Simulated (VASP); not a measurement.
# SiC in VASP: single point with PBE+D3(BJ)

Aim: the single point of SiC with PBE+D3(BJ).

Program: VASP 6.6.1. These are calculated values, not measurements. Logs are shortened: lines on timing, memory, paths and dates and some standing lists are left out, and cuts for length are marked.

## 1. The cell of the first run

The cell holds a slab with vacuum, 8 atoms: a = 6.251 Å, b = 6.251 Å, c = 21.100 Å, α = 90.00°, β = 90.00°, γ = 120.00°.

## 2. Single point, PBE+D3(BJ)

INCAR reads:

```
PREC = Accurate
ENCUT = 520
EDIFF = 1E-6
ISMEAR = 0
SIGMA = 0.04
LREAL = F
LASPH = T
NELM = 120
ALGO = Normal
ISIF = 2
LWAVE = F
LCHARG = F
LDIPOL = T
IDIPOL = 3
DIPOL = 0.5 0.5 0.646
GGA = PE
IVDW = 12
NBANDS = 26
GGA_COMPAT = F
NELMDL = -8
```

KPOINTS reads:

```
regular mesh
0
Gamma
  6 6 1
```

POSCAR reads:

```
SiC
1.0
    0.0000000284      6.2509234097      0.0000000000
   -5.4134584841     -3.1254616803      0.0000000000
    0.0000000000      0.0000000000     21.1000000000
Si C
4 4
Direct
    0.1666666667      0.3333333333      0.6447898310
    0.1650476060      0.8317683877      0.6447636753
    0.6656021571      0.3328302844      0.6457243865
    0.6651155848      0.8333932218      0.6447876019
    0.3322648964      0.1650409242      0.6462075587
    0.3322856682      0.6661704181      0.6457614528
    0.8333967065      0.1672882089      0.6462313123
    0.8311540612      0.6661598711      0.6462084271
```

Potentials or basis: VASP PAW PBE potentials, release 64 (Si, C).

Started as:

```sh
$ cat potpaw_PBE.64/Si/POTCAR potpaw_PBE.64/C/POTCAR > POTCAR
$ mpirun -np 1 vasp_std > vasp.out
```

OUTCAR:

```text
PREC = Accurate
   ENCUT = 520
   EDIFF = 1E-6
   ISMEAR = 0
   LREAL = F
   LASPH = T
   NELM = 120
   ISIF = 2
   GGA = PE
   IVDW = 12
   NELMDL = -8
 IVDW          = 12

 ion  position               nearest neighbor table
   1  0.167  0.333  0.645-   6 1.80   7 1.80   5 1.81   3 3.12   2 3.12   4 3.12   4 3.13   2 3.13
                             3 3.13
   2  0.165  0.832  0.645-   6 1.80   5 1.80   8 1.81   3 3.12   1 3.12   4 3.12   4 3.13   1 3.13
                             3 3.13
   3  0.666  0.333  0.646-   8 1.80   7 1.80   5 1.80   1 3.12   2 3.12   4 3.12   4 3.13   2 3.13
                             1 3.13
   4  0.665  0.833  0.645-   6 1.80   8 1.80   7 1.81   3 3.12   1 3.12   2 3.12   2 3.13   1 3.13
                             3 3.13
   5  0.332  0.165  0.646-   2 1.80   3 1.80   1 1.81
   6  0.332  0.666  0.646-   4 1.80   1 1.80   2 1.80
   7  0.833  0.167  0.646-   1 1.80   3 1.80   4 1.81
   8  0.831  0.666  0.646-   4 1.80   3 1.80   2 1.81

  LATTYP: Found a hexagonal cell.
 ALAT       =     6.2509234097
 C/A-ratio  =     3.3755012847

  Lattice vectors:

 A1 = (   0.0000000284,   6.2509234097,   0.0000000000)
 A2 = (  -5.4134584841,  -3.1254616803,   0.0000000000)
 A3 = (   0.0000000000,   0.0000000000,  21.1000000000)

Analysis of symmetry for initial positions (statically):
=====================================================================
 Subroutine PRICEL returns:
 Original cell was already a primitive cell.

 Routine SETGRP: Setting up the symmetry group for a
 hexagonal supercell.

 Subroutine GETGRP returns: Found  1 space group operations
 (whereof  1 operations were pure point group operations)
 out of a pool of 24 trial point group operations.

The static configuration has the point symmetry C_1 .

Analysis of symmetry for dynamics (positions and initial velocities):
=====================================================================
 Subroutine PRICEL returns:
 Original cell was already a primitive cell.

 Routine SETGRP: Setting up the symmetry group for a
 hexagonal supercell.

 Subroutine GETGRP returns: Found  1 space group operations
 (whereof  1 operations were pure point group operations)
 out of a pool of 24 trial point group operations.

The dynamic configuration has the point symmetry C_1 .

 Subroutine INISYM returns: Found  1 space group operations
 (whereof  1 operations are pure point group operations),
 and found     1 'primitive' translations

----------------------------------------------------------------------------------------

                                     Primitive cell

  volume of cell :     714.0053

  direct lattice vectors                    reciprocal lattice vectors
     0.000000028  6.250923410  0.000000000    -0.092362396  0.159976365  0.000000000
    -5.413458484 -3.125461680  0.000000000    -0.184724794  0.000000001  0.000000000
     0.000000000  0.000000000 21.100000000     0.000000000  0.000000000  0.047393365

  length of vectors
     6.250923410  6.250923410 21.100000000     0.184724794  0.184724794  0.047393365

  position of ions in fractional coordinates (direct lattice)
     0.166666667  0.333333333  0.644789831
     0.165047606  0.831768388  0.644763675
     0.665602157  0.332830284  0.645724386
     0.665115585  0.833393222  0.644787602
     0.332264896  0.165040924  0.646207559
     0.332285668  0.666170418  0.645761453
     0.833396706  0.167288209  0.646231312
     0.831154061  0.666159871  0.646208427

  ion indices of the primitive-cell ions
   primitive index   ion index
                 1           1
                 2           2
                 3           3
                 4           4
                 5           5
                 6           6
                 7           7
                 8           8

----------------------------------------------------------------------------------------

 KPOINTS: regular mesh

Automatic generation of k-mesh.
 Grid dimensions read from file:
 generate k-points for:    6    6    1

 Generating k-lattice:

  Cartesian coordinates                     Fractional coordinates (reciprocal lattice)
    -0.015393733  0.026662727  0.000000000     0.166666667 -0.000000000  0.000000000
    -0.030787466  0.000000000  0.000000000     0.000000000  0.166666667  0.000000000
     0.000000000  0.000000000  0.047393365     0.000000000  0.000000000  1.000000000

  Length of vectors
     0.030787466  0.030787466  0.047393365

  Shift w.r.t. Gamma in fractional coordinates (k-lattice)
     0.000000000  0.000000000  0.000000000

 Subroutine IBZKPT returns following result:
 ===========================================

 Found     20 irreducible k-points:

 Following reciprocal coordinates:
            Coordinates               Weight
  0.000000  0.000000  0.000000      1.000000
  0.166667  0.000000  0.000000      2.000000
  0.000000  0.166667  0.000000      2.000000
 -0.166667  0.166667  0.000000      2.000000
  0.333333  0.000000  0.000000      2.000000
  0.000000  0.333333  0.000000      2.000000
[... 12 lines left out ...]
  0.500000 -0.166667  0.000000      2.000000
  0.333333  0.333333  0.000000      2.000000
   k-points           NKPTS =     20   k-points in BZ     NKDIM =     20   number of bands    NBANDS=     26
   number of dos      NEDOS =    301   number of ions     NIONS =      8
   total plane-waves  NPLWV = 368640
   dimension x,y,z NGX =    48 NGY =   48 NGZ =  160
   dimension x,y,z NGXF=    96 NGYF=   96 NGZF=  320
   ions per type =               4   4
   NGX,Y,Z   is equivalent  to a cutoff of  12.77, 12.77, 12.61 a.u.
   NGXF,Y,Z  is equivalent  to a cutoff of  25.53, 25.53, 25.21 a.u.
 SYSTEM =  unknown system
   PREC   = accura    normal or accurate (medium, high low for compatibility)
   ISTART =      0    job   : 0-new  1-cont  2-samecut
   ICHARG =      2    charge: 1-file 2-atom 10-const
   ISPIN  =      1    spin polarized calculation?
   LNONCOLLINEAR =      F non collinear calculations
   LSORBIT =      F    spin-orbit coupling
   LASPH  =      T    aspherical Exc in radial PAW
   ENCUT  =  520.0 eV  38.22 Ry    6.18 a.u.  11.62 11.62 39.23*2*pi/ulx,y,z
   NELM   =    120;   NELMIN=  2; NELMDL= -8     # of ELM steps
   EDIFF  = 0.1E-05   stopping-criterion for ELM
   LREAL  =      F    real-space projection
   EDIFFG = 0.1E-04   stopping-criterion for IOM
   NSW    =      0    number of steps for IOM
   IBRION =     -1    ionic relax: 0-MD 1-quasi-New 2-CG
   NFREE  =      0    steps in history (QN), initial steepest desc. (CG)
   ISIF   =      2    stress and relaxation
   ISYM   =      2    0-nonsym 1-usesym 2-fastsym
   POTIM  = 0.5000    time-step for ionic-motion
   TEBEG  =    0.0;   TEEND  =   0.0 temperature during run
   PSTRESS=    0.0 pullay stress
   NELECT =      32.0000    total number of electrons
   NUPDOWN=      -1.0000    fix difference up-down
   EMIN   =  10.00;   EMAX   =-10.00  energy-range for DOS
   EFERMI =   0.00;   METHOD = LEGACY
   ISMEAR =     0;   SIGMA  =   0.04  broadening in eV -4-tet -1-fermi 0-gaus
   EFERMI_NEDOS =   21; number of points for ismear=-14 and -15
   IALGO  =     38    algorithm
   IMIX   =      4    mixing-type and parameters
     AMIX     =   0.40;   BMIX     =  1.00
     AMIX_MAG =   1.60;   BMIX_MAG =  1.00
  volume/ion in A,a.u.               =      89.25       602.29
  Fermi-wavevector in a.u.,A,eV,Ry     =   0.581511  1.098896  4.600873  0.338155
  Thomas-Fermi vector in A             =   1.626046
   LORBIT       =      0    0 simple, 1 ext, 2 COOP (PROOUT), +10 PAW based schemes
   GGA     = PE    functional components
   LHFCALC =     F    Hartree Fock is set to
   AEXX    =    0.0000 exact exchange contribution
   IVDW    =    12    specifies the selected vdW correction
   LEPSILON=     F    determine dielectric tensor
   LRPA    =     F    only Hartree local field effects (RPA)
 non-spin polarized calculation
 Gauss-broadening in eV      SIGMA  =   0.04
  energy-cutoff  :      520.00
  volume of cell :      714.01
 maximum number of plane-waves:     19254
 NGX is ok and might be reduce to    48
   NGX = 23   NGY = 23   NGZ = 79

 dipolmoment           0.000000      0.000000     -0.000003 electrons x Angstroem

 number of electron      32.0000002 magnetization

 dipolmoment           0.000000      0.000000      0.020907 electrons x Angstroem

 Free energy of the ion-electron system (eV)
  ---------------------------------------------------
  ext. energy  EPLUGINS =         0.00000000
  ---------------------------------------------------
  free energy    TOTEN  =       -56.16496166 eV

  energy without entropy =      -56.16496166  energy(sigma->0) =      -56.16496166

 E-fermi :  -3.3161     XC(G=0):  -2.0601

 val. band max:       -3.4942777391   @ k =   0.3333   0.3333   0.0000
 cond. band min:      -1.0393018681   @ k =   0.3333   0.3333   0.0000
 fundamental gap:      2.4549758710
 Fermi energy:        -3.3160931022

 k-point     1 :       0.0000    0.0000    0.0000
  band No.  band energies     occupation
      1     -17.0682      2.00000
      2     -14.2177      2.00000
      3     -14.1864      2.00000
      4     -14.1863      2.00000
      5     -11.3345      2.00000
      6     -11.3345      2.00000
[... 18 lines left out ...]
     25       1.5579      0.00000
     26       2.1623      0.00000

 k-point     2 :       0.1667    0.0000    0.0000
  band No.  band energies     occupation
      1     -16.9565      2.00000
      2     -14.6176      2.00000
      3     -14.2653      2.00000
      4     -14.2455      2.00000
      5     -11.1103      2.00000
      6     -11.0946      2.00000
[... 18 lines left out ...]
     25       1.7079      0.00000
[... 492 lines left out ...]
     25       2.4076      0.00000
     26       2.7127      0.00000

 k-point    20 :       0.3333    0.3333    0.0000
  band No.  band energies     occupation
      1     -15.7942      2.00000
      2     -15.7696      2.00000
      3     -15.7624      2.00000
      4     -13.6193      2.00000
      5     -10.7691      2.00000
      6      -9.0726      2.00000
[... 18 lines left out ...]
     25       2.8276      0.00000
     26       2.8299      0.00000

------------------------ aborting loop because EDIFF is reached ----------------------------------------

 vacuum level on the upper side and lower side of the slab       (xc-potential included)        -0.067        -0.176

 Edisp (eV)   -0.96015

 E8    (eV) :    -0.3812

  FORCE on cell =-STRESS in cart. coord.  units (eV):
  Direction    XX          YY          ZZ          XY          YZ          ZX
  --------------------------------------------------------------------------------------
  -------------------------------------------------------------------------------------
  Total      -5.08726    -5.08696    -0.04123    -0.00009     0.00006     0.00008
  in kB     -11.41545   -11.41478    -0.09252    -0.00020     0.00012     0.00018
  external pressure =       -7.64 kB  Pullay stress =        0.00 kB

 VOLUME and BASIS-vectors are now :
 -----------------------------------------------------------------------------
  energy-cutoff  :      520.00
  volume of cell :      714.01
      direct lattice vectors                 reciprocal lattice vectors
     0.000000028  6.250923410  0.000000000    -0.092362396  0.159976365  0.000000000
    -5.413458484 -3.125461680  0.000000000    -0.184724794  0.000000001  0.000000000
     0.000000000  0.000000000 21.100000000     0.000000000  0.000000000  0.047393365

 POSITION                                       TOTAL-FORCE (eV/Angst)
 -----------------------------------------------------------------------------------
     -1.80449      0.00000     13.60507         0.119873      0.019153      0.164728
     -4.50274     -1.56796     13.60451        -0.043551     -0.113530      0.168119
     -1.80176      3.12038     13.62478         0.000733      0.000159      0.030264
     -4.51154      1.55285     13.60502        -0.077187      0.094466      0.165133
     -0.89344      1.56113     13.63498        -0.072907     -0.056898     -0.131324
     -3.60629     -0.00500     13.62557         0.000504     -0.000908     -0.133397
     -0.90561      4.68665     13.63548         0.086653     -0.034565     -0.132032
     -3.60623      3.11342     13.63500        -0.014119      0.092123     -0.131491
 -----------------------------------------------------------------------------------
    total drift:                               -0.000099      0.000182      0.000100

  FREE ENERGIE OF THE ION-ELECTRON SYSTEM (eV)
  ---------------------------------------------------
  free  energy   TOTEN  =       -57.1251113661 eV

  energy  without entropy=      -57.1251113661  energy(sigma->0) =      -57.12511137

 vacuum level on the upper side and lower side of the slab         1.521         1.409
```

Wall time 14 min (1 thread of AMD EPYC 9755, shared host); peak memory 0.81 GiB.

Results:

- Free energy: -57.1251 eV
- Largest force: 0.207 eV/Å
- Band gap on the k mesh: 2.46 eV
- Dispersion energy per atom: -0.120 eV

Forces in eV/Å, atoms in the order of the input:
```
Si   0.120  0.019  0.165
Si  -0.044 -0.114  0.168
Si   0.001  0.000  0.030
Si  -0.077  0.094  0.165
C   -0.073 -0.057 -0.131
C    0.001 -0.001 -0.133
C    0.087 -0.035 -0.132
C   -0.014  0.092 -0.131
```
